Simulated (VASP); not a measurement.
# TiB (F-43m) in VASP: further runs

Runs on TiB. Level: r2SCAN. Tasks: single point.

Everything below comes from runs of VASP 6.6.1. Logs are shortened: lines on timing, memory, paths and dates and some standing lists are left out, and cuts for length are marked.

### Step 1. The cell of the first run

Symmetry: F-43m, No. 216, cubic system. Conventional cell: a = 4.202 Å, b = 4.202 Å, c = 4.202 Å, α = 90.00°, β = 90.00°, γ = 90.00°. Within 2.4 Å of Ti (site symmetry -43m) lie 4 B at 1.82 Å. B (site symmetry -43m) has 4 Ti at 1.82 Å within 2.4 Å.

### Step 2. Single point, r2SCAN, collinear spin

POSCAR

```
TiB
1.0
    0.0000000000      2.1010000000      2.1010000000
    2.1010000000      0.0000000000      2.1010000000
    2.1010000000      2.1010000000      0.0000000000
Ti B
1 1
Direct
    0.2500000000      0.2500000000      0.2500000000
    0.0000000000      0.0000000000      0.0000000000
```

INCAR.step1

```
SYSTEM = TiB
ALGO = Normal
EDIFF = 1E-5
ENCUT = 550
GGA = PE
GGA_COMPAT = .False.
ISMEAR = -1
ISPIN = 2
LASPH = .True.
LCHARG = .False.
LMAXMIX = 4
LREAL = .False.
LWAVE = .True.
MAGMOM = 1 0
NBANDS = 18
NELM = 200
NUPDOWN = 1.0
PREC = Accurate
SIGMA = 0.05
```

INCAR.step2

```
SYSTEM = TiB
ALGO = Normal
EDIFF = 1E-6
ENCUT = 550
GGA_COMPAT = .False.
ISIF = 2
ISMEAR = -1
ISPIN = 2
ISTART = 1
LASPH = .True.
LCHARG = .True.
LELF = .True.
LMAXMIX = 4
LMIXTAU = .True.
LORBIT = 11
LREAL = .False.
LVHAR = .True.
LWAVE = .False.
MAGMOM = 1 0
METAGGA = R2SCAN
NBANDS = 18
NELM = 200
NUPDOWN = 1.0
PREC = Accurate
SIGMA = 0.05
```

KPOINTS

```
k-points
0
Gamma
  12 12 12
  0 0 0
```

Potentials or basis: VASP PAW PBE potentials, release 64 (Ti_sv, B).

Started as:

```sh
$ cat potpaw_PBE.64/Ti_sv/POTCAR potpaw_PBE.64/B/POTCAR > POTCAR
$ cp INCAR.step1 INCAR
$ mpirun -np 1 vasp_std > vasp.out
$ cp INCAR.step2 INCAR
$ mpirun -np 1 vasp_std > vasp.out
```

OUTCAR:

```text
SYSTEM = TiB
   EDIFF = 1E-6
   ENCUT = 550
   ISIF = 2
   ISMEAR = -1
   ISPIN = 2
   ISTART = 1
   LASPH = .True.
   LORBIT = 11
   LREAL = .False.
   METAGGA = R2SCAN
   NELM = 200
   NUPDOWN = 1.0
   PREC = Accurate

 ion  position               nearest neighbor table
   1  0.250  0.250  0.250-   2 1.82   2 1.82   2 1.82   2 1.82
   2  0.000  0.000  0.000-   1 1.82   1 1.82   1 1.82   1 1.82

  LATTYP: Found a face centered cubic cell.
 ALAT       =     4.2020000000

  Lattice vectors:

 A1 = (   0.0000000000,   2.1010000000,   2.1010000000)
 A2 = (   2.1010000000,   0.0000000000,   2.1010000000)
 A3 = (   2.1010000000,   2.1010000000,   0.0000000000)

Analysis of symmetry for initial positions (statically):
=====================================================================
 Subroutine PRICEL returns:
 Original cell was already a primitive cell.

 Routine SETGRP: Setting up the symmetry group for a
 face centered cubic supercell.

 Subroutine GETGRP returns: Found 24 space group operations
 (whereof 24 operations were pure point group operations)
 out of a pool of 48 trial point group operations.

The static configuration has the point symmetry T_d .

Analysis of symmetry for dynamics (positions and initial velocities):
=====================================================================
 Subroutine PRICEL returns:
 Original cell was already a primitive cell.

 Routine SETGRP: Setting up the symmetry group for a
 face centered cubic supercell.

 Subroutine GETGRP returns: Found 24 space group operations
 (whereof 24 operations were pure point group operations)
 out of a pool of 48 trial point group operations.

The dynamic configuration has the point symmetry T_d .

Analysis of structural, dynamic, and magnetic symmetry:
=====================================================================
 Subroutine PRICEL returns:
 Original cell was already a primitive cell.

 Routine SETGRP: Setting up the symmetry group for a
 face centered cubic supercell.

 Subroutine GETGRP returns: Found 24 space group operations
 (whereof 24 operations were pure point group operations)
 out of a pool of 48 trial point group operations.

The overall configuration has the point symmetry T_d .

 Subroutine INISYM returns: Found 24 space group operations
 (whereof 24 operations are pure point group operations),
 and found     1 'primitive' translations

----------------------------------------------------------------------------------------

                                     Primitive cell

  volume of cell :      18.5485

  direct lattice vectors                    reciprocal lattice vectors
     0.000000000  2.101000000  2.101000000    -0.237981913  0.237981913  0.237981913
     2.101000000  0.000000000  2.101000000     0.237981913 -0.237981913  0.237981913
     2.101000000  2.101000000  0.000000000     0.237981913  0.237981913 -0.237981913

  length of vectors
     2.971262695  2.971262695  2.971262695     0.412196765  0.412196765  0.412196765

  position of ions in fractional coordinates (direct lattice)
     0.250000000  0.250000000  0.250000000
     0.000000000  0.000000000  0.000000000

  ion indices of the primitive-cell ions
   primitive index   ion index
                 1           1
                 2           2

----------------------------------------------------------------------------------------

 KPOINTS: k-points

Automatic generation of k-mesh.
 Grid dimensions read from file:
 generate k-points for:   12   12   12

 Generating k-lattice:

  Cartesian coordinates                     Fractional coordinates (reciprocal lattice)
    -0.019831826  0.019831826  0.019831826     0.083333333  0.000000000  0.000000000
     0.019831826 -0.019831826  0.019831826     0.000000000  0.083333333  0.000000000
     0.019831826  0.019831826 -0.019831826     0.000000000  0.000000000  0.083333333

  Length of vectors
     0.034349730  0.034349730  0.034349730

  Shift w.r.t. Gamma in fractional coordinates (k-lattice)
     0.000000000  0.000000000  0.000000000

 Subroutine IBZKPT returns following result:
 ===========================================

 Found     72 irreducible k-points:

 Following reciprocal coordinates:
            Coordinates               Weight
  0.000000  0.000000  0.000000      1.000000
  0.083333  0.000000  0.000000      8.000000
  0.166667  0.000000  0.000000      8.000000
  0.250000  0.000000  0.000000      8.000000
  0.333333  0.000000  0.000000      8.000000
  0.416667  0.000000  0.000000      8.000000
[... 16 lines left out ...]
  0.500000  0.166667  0.000000     24.000000
 -0.416667  0.166667  0.000000     24.000000
 [... further k-points ...]
   k-points           NKPTS =     72   k-points in BZ     NKDIM =     72   number of bands    NBANDS=     18
   number of dos      NEDOS =    301   number of ions     NIONS =      2
   total plane-waves  NPLWV =  13824
   dimension x,y,z NGX =    24 NGY =   24 NGZ =   24
   dimension x,y,z NGXF=    48 NGYF=   48 NGZF=   48
   ions per type =               1   1
   NGX,Y,Z   is equivalent  to a cutoff of  13.43, 13.43, 13.43 a.u.
   NGXF,Y,Z  is equivalent  to a cutoff of  26.86, 26.86, 26.86 a.u.
 SYSTEM =  TiB
   PREC   = accura    normal or accurate (medium, high low for compatibility)
   ISTART =      1    job   : 0-new  1-cont  2-samecut
   ICHARG =      0    charge: 1-file 2-atom 10-const
   ISPIN  =      2    spin polarized calculation?
   LNONCOLLINEAR =      F non collinear calculations
   LSORBIT =      F    spin-orbit coupling
   LASPH  =      T    aspherical Exc in radial PAW
   ENCUT  =  550.0 eV  40.42 Ry    6.36 a.u.   5.68  5.68  5.68*2*pi/ulx,y,z
   NELM   =    200;   NELMIN=  2; NELMDL=  0     # of ELM steps
   EDIFF  = 0.1E-05   stopping-criterion for ELM
   LREAL  =      F    real-space projection
[... 7 lines left out ...]
   TEBEG  =    0.0;   TEEND  =   0.0 temperature during run
   PSTRESS=    0.0 pullay stress
   NELECT =      15.0000    total number of electrons
   NUPDOWN=       1.0000    fix difference up-down
   EMIN   =  10.00;   EMAX   =-10.00  energy-range for DOS
   EFERMI =   0.00;   METHOD = LEGACY
   ISMEAR =    -1;   SIGMA  =   0.05  broadening in eV -4-tet -1-fermi 0-gaus
   EFERMI_NEDOS =   21; number of points for ismear=-14 and -15
   IALGO  =     38    algorithm
   IMIX   =      4    mixing-type and parameters
     AMIX     =   0.40;   BMIX     =  1.00
     AMIX_MAG =   1.60;   BMIX_MAG =  1.00
  volume/ion in A,a.u.               =       9.27        62.59
  Fermi-wavevector in a.u.,A,eV,Ry     =   1.525232  2.882270 31.651671  2.326332
  Thomas-Fermi vector in A             =   2.633430
   LORBIT       =     11    0 simple, 1 ext, 2 COOP (PROOUT), +10 PAW based schemes
   METAGGA = R2SCAN    functional components
   LHFCALC =     F    Hartree Fock is set to
   AEXX    =    0.0000 exact exchange contribution
   IVDW    =     0    specifies the selected vdW correction
   LEPSILON=     F    determine dielectric tensor
   LRPA    =     F    only Hartree local field effects (RPA)
 spin polarized calculation
  energy-cutoff  :      550.00
  volume of cell :       18.55
 maximum number of plane-waves:       560
   NGX = 11   NGY = 11   NGZ = 11

 number of electron      14.9999998 magnetization       1.0000000

 Free energy of the ion-electron system (eV)
  ---------------------------------------------------
  ext. energy  EPLUGINS =         0.00000000
  ---------------------------------------------------
  free energy    TOTEN  =       -15.38134744 eV

  energy without entropy =      -15.37274964  energy(sigma->0) =      -15.37704854

 E-fermi :   8.8899     XC(G=0): -13.6823

 val. band max:       10.4723210654   @ k =  -0.4167   0.5000   0.0833
 cond. band min:       8.8948295638   @ k =   0.3333   0.1667   0.0000
 fundamental gap:     -1.5774915015
 Fermi energy:        10.4962997992

 spin component 1

 k-point     1 :       0.0000    0.0000    0.0000
  band No.  band energies     occupation
      1     -48.0007      1.00000
      2     -23.0700      1.00000
      3     -23.0700      1.00000
      4     -23.0700      1.00000
      5      -0.5918      1.00000
      6       6.8346      1.00000
[... 10 lines left out ...]
     17      29.4872      0.00000
     18      32.6605      0.00000

 k-point     2 :       0.0833    0.0000    0.0000
  band No.  band energies     occupation
      1     -47.9923      1.00000
      2     -23.1293      1.00000
      3     -23.0785      1.00000
      4     -23.0785      1.00000
      5      -0.3889      1.00000
      6       6.7468      1.00000
[... 10 lines left out ...]
     17      29.5379      0.00000
     18      33.8212      0.00000
[... 442 lines left out ...]
 k-point    24 :      -0.4167    0.1667    0.0000
  band No.  band energies     occupation
      1     -47.8620      1.00000
      2     -23.8396      1.00000
      3     -23.3462      1.00000
      4     -23.2293      1.00000
      5       3.2981      1.00000
      6       6.2333      1.00000
[... 10 lines left out ...]
     17      30.4537      0.00000
     18      38.3187      0.00000

 [... further k-points ...]

 spin component 2

 k-point     1 :       0.0000    0.0000    0.0000
  band No.  band energies     occupation
      1     -47.4884      1.00000
      2     -22.5548      1.00000
      3     -22.5548      1.00000
      4     -22.5548      1.00000
      5       0.1687      1.00000
      6       7.6806      1.00000
[... 10 lines left out ...]
     17      30.0489      0.00000
     18      32.8288      0.00000

 k-point     2 :       0.0833    0.0000    0.0000
  band No.  band energies     occupation
      1     -47.4803      1.00000
      2     -22.6125      1.00000
      3     -22.5631      1.00000
      4     -22.5630      1.00000
      5       0.3716      1.00000
      6       7.5944      1.00000
[... 10 lines left out ...]
     17      30.0989      0.00000
     18      34.0948      0.00000
[... 442 lines left out ...]
 k-point    24 :      -0.4167    0.1667    0.0000
  band No.  band energies     occupation
      1     -47.3532      1.00000
      2     -23.3038      1.00000
      3     -22.8219      1.00000
      4     -22.7086      1.00000
      5       4.1764      1.00000
      6       6.8337      1.00000
[... 10 lines left out ...]
     17      31.1366      0.00000
     18      39.0166      0.00000

 [... further k-points ...]

------------------------ aborting loop because EDIFF is reached ----------------------------------------

  FORCE on cell =-STRESS in cart. coord.  units (eV):
  Direction    XX          YY          ZZ          XY          YZ          ZX
  --------------------------------------------------------------------------------------
  -------------------------------------------------------------------------------------
  Total       14.9026589     14.9026589     14.9026589     -0.0000000     -0.0000000      0.0000000
  in kB     1287.2597486   1287.2597486   1287.2597486     -0.0000000     -0.0000000      0.0000000
  external PRESSURE =    1287.2597486 kB  Pullay stress =       0.0000000 kB

 VOLUME and BASIS-vectors are now :
 -----------------------------------------------------------------------------
  energy-cutoff  :      550.00
  volume of cell :       18.55
      direct lattice vectors                 reciprocal lattice vectors
     0.000000000  2.101000000  2.101000000    -0.237981913  0.237981913  0.237981913
     2.101000000  0.000000000  2.101000000     0.237981913 -0.237981913  0.237981913
     2.101000000  2.101000000  0.000000000     0.237981913  0.237981913 -0.237981913

 POSITION                                       TOTAL-FORCE (eV/Angst)
 -----------------------------------------------------------------------------------
      1.05050      1.05050      1.05050        -0.000000      0.000000     -0.000000
      0.00000      0.00000      0.00000         0.000000     -0.000000      0.000000
 -----------------------------------------------------------------------------------
    total drift:                               -0.000001     -0.000001     -0.000001

  FREE ENERGIE OF THE ION-ELECTRON SYSTEM (eV)
  ---------------------------------------------------
  free  energy   TOTEN  =       -15.3813474372 eV

  energy  without entropy=      -15.3727496357  energy(sigma->0) =      -15.37704854

 total charge

# of ion       s       p       d       tot
------------------------------------------
    1        2.320   6.322   2.624  11.266
    2        0.985   1.394   0.000   2.379
--------------------------------------------------
tot          3.305   7.716   2.624  13.645

 magnetization (x)

# of ion       s       p       d       tot
------------------------------------------
    1        0.019   0.081   0.438   0.538
    2        0.012   0.302   0.000   0.314
--------------------------------------------------
tot          0.031   0.382   0.438   0.852
```

Wall time 1.7 min (1 thread of Intel Xeon 8481C, shared host); peak memory 0.19 GiB.

What came out:

| Quantity | Value |
| --- | --- |
| Free energy | -15.3813 eV |
| Pressure | 128.7 GPa |
| Net moment | 1.00 μB per cell |
| Site moments | Ti +0.54; B +0.31 μB |
| Valence electrons inside the program's atomic spheres | Ti 11.27; B 2.38 |

Caveat: the cell stands under pressure; the PAW data sets were made with another functional, which shifts forces and pressure a little; the total moment is fixed, so each spin has its own Fermi level and the state may be an excited one.

(Part 1 of 2 ends here.)
